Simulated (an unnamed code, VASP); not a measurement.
**Ca3Lu5 in VASP and in the unnamed code**

```xyz
8
Lattice="9.0982 0.0000 0.0000 -4.5491 7.8792 0.0000 0.0000 0.0000 3.7132" Properties=species:S:1:pos:R:3 pbc="T T T"
Ca   -2.7482    4.7600    1.8566
Ca    1.8009    3.1192    1.8566
Ca    5.4964    0.0000    1.8566
Lu    4.5491    2.6264    0.0000
Lu    0.0000    5.2528    0.0000
Lu   -1.0960    1.8983    0.0000
Lu    2.1920    0.0000    0.0000
Lu    3.4531    5.9809    0.0000
```

Change from the starting cell: species swapped into the Yb3Ge5 type (P-62m, No. 189).

Alike in both runs: functional PBE; k mesh 3 × 3 × 4; occupations gaussian, width 0.1 eV; no spin polarisation.

The unnamed code relaxed the structure, and its values are those at the end. VASP's run is a single point on that final structure, the one shown.

|  | VASP | unnamed code |
| --- | --- | --- |
| version | VASP 6.6.1 | unnamed code |
| potentials or method | VASP PAW PBE potentials, release 64 (Ca_sv, Lu) | scalar-relativistic, plane waves, PAW |
| plane-wave cutoff (eV) | 530 | 420 |
| valence electrons in the cell | 155 | 155 |

VASP gave:

| Property | Result |
| --- | --- |
| gap on the k mesh at the Fermi level (eV) | none |
| pressure (GPa) | 0.1 |
| rms of the force components (eV/Å) | 0.002 |

Task: Estimate the unnamed code's values.

Result: gap on the k mesh at the Fermi level (eV): none; pressure (GPa): 0.0; rms of the force components (eV/Å): 0.005.

A gap of «none» marks a metal or a gap that the smearing closes. With one functional, cell and mesh, what is left measures potentials, basis and numerics.

The k mesh is coarse, so the values compare programs but aren't converged. Spin-orbit coupling is off throughout.

Cost of the runs:

|  | VASP | unnamed code |
| --- | --- | --- |
| wall time | not given | 7.3 min |
| run on | 4 cores (one MPI rank each) | 1 thread |
| processor | Intel Xeon Platinum 8375C (Ice Lake) | Arm Neoverse V2 |
| launch command | `mpirun -np 4 vasp_std > vasp.out` | `dft run input.yaml --threads 1 --pin off --max-ram 2560MiB --backend cpu --events-out ev --progress --plain --runs-dir out` |

Each time is that of a single run on a host shared with other jobs, which can slow it. The unnamed code's time covers its whole relaxation, of 13 steps. The unnamed code was a development build.
